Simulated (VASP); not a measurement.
Input of a VASP 6.6.1 run:

Contents of POSCAR:

```
I
1.0
    2.5383465792     -3.7066249365      0.0000000000
    2.5383465792      3.7066249365      0.0000000000
   -1.6208748370      0.0000000000      2.3810977968
I
1
Direct
    0.5000000000      0.5000000000      0.5000000000
```

INCAR.step1

```
SYSTEM = I
ALGO = Normal
EDIFF = 1E-4
ENCUT = 520
GGA = PE
ISMEAR = -1
LASPH = .TRUE.
LCHARG = .FALSE.
LREAL = .FALSE.
LWAVE = .TRUE.
NBANDS = 10
NELM = 80
PREC = Accurate
SIGMA = 0.05
```

File INCAR.step2:

```
SYSTEM = I
ALGO = Normal
EDIFF = 1E-7
ENCUT = 520
ISIF = 2
ISMEAR = -1
ISTART = 1
LASPH = .TRUE.
LCHARG = .FALSE.
LMIXTAU = .TRUE.
LREAL = .FALSE.
LWAVE = .FALSE.
METAGGA = R2SCAN
NBANDS = 10
NELM = 80
PREC = Accurate
SIGMA = 0.05
```

KPOINTS

```
k-points
0
G
  4 4 6
  0 0 0
```

Potentials or basis: VASP PAW PBE potentials, release 64 (I).

Launch:

```sh
$ cat potpaw_PBE.64/I/POTCAR > POTCAR
$ cp INCAR.step1 INCAR
$ mpirun -np 1 vasp_std > vasp.out
$ cp INCAR.step2 INCAR
$ mpirun -np 1 vasp_std > vasp.out
```

Task: Estimate the pressure.

Result: 0.3 GPa.

Task: Predict the band gap on the k mesh.

Result: Zero (an odd number of electrons rules out a gap without spin polarisation).

Stress tensor (GPa, compression positive):
```
0.65 0.00 0.71
0.00 0.11 0.00
0.71 0.00 0.11
```

Caveat: the k points lie up to 0.44 Å⁻¹ apart, too coarse for converged energies and pressures of a metal; the PAW data sets were made with another functional, which shifts forces and pressure a little; spin-orbit coupling is left out, which moves the levels of the heavy elements; an odd number of electrons without spin polarisation forces a metal; a magnetic or distorted state may lie lower.

Timing: the r2SCAN single point behind this took 40 s of wall time on one MPI rank of Intel Xeon Platinum 8488C (Sapphire Rapids). The host was shared with other jobs.
